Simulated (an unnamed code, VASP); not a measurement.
Two plane-wave programs on NaHF2

```
Na H F
1.0
     1.67208    0.93425    4.61161
    -1.78481    0.96881    4.64618
    -0.02643   -2.04223    4.65883
Na H F
1 1 2
Direct
  0.00000 0.00000 0.00000
  0.50000 0.50000 0.50000
  0.41000 0.41000 0.41000
  0.59000 0.59000 0.59000
```

Change from the starting cell: equal xy, yz and zx shear strains of -2 %, PAW files.

Alike in both runs: task electric field gradients; functional LDA; k mesh 10 × 10 × 10; occupations fermi-dirac, width 0.02 eV; no spin polarisation.

|  | VASP | unnamed code |
| --- | --- | --- |
| version | VASP 6.6.1 | unnamed code |
| potentials or method | VASP PAW LDA potentials, release 64 (Na_pv, H, F) | PAW with the unnamed code's default frozen-core files, scalar-relativistic |
| plane-wave cutoff (eV) | 520 | 420 |
| valence electrons in the cell | 22 | 24 |

|  | VASP | unnamed code | unnamed code less VASP |
| --- | --- | --- | --- |
| gap on the k mesh at the Fermi level (eV) | 6.29 | 6.33 | +0.033 |
| pressure (GPa) | -7.0 | -7.0 | 0.00 |
| traceless stress, the component that is largest in VASP (GPa) | -10.85 | -11.26 | -0.409 |
| rms of the force components (eV/Å) | 0.869 | 0.892 | +0.0234 |
| size of Vzz on the site where it differs most (V/Å²) | 118.3 | 116.4 | -1.86 |

LDA's correlation is that of Perdew and Zunger in VASP and of Perdew and Wang (1992) in the unnamed code. Atom by atom the forces differ by 0.023 eV/Å (rms over components). VASP's potentials hold 22 valence electrons a cell and the unnamed code's 24, so a difference there can come from the potentials and not from the codes.

How long it took:

- unnamed code: 14 s of wall time on 1 thread of an Arm Neoverse V2, started by `dft run input.yaml --threads 1 --pin off --max-ram 4096MiB --backend cpu --events-out ev --progress --plain --runs-dir out`.

Each run was timed once on a shared host, so it is rough. A time includes anything else that the run computed. The unnamed code was a development build.
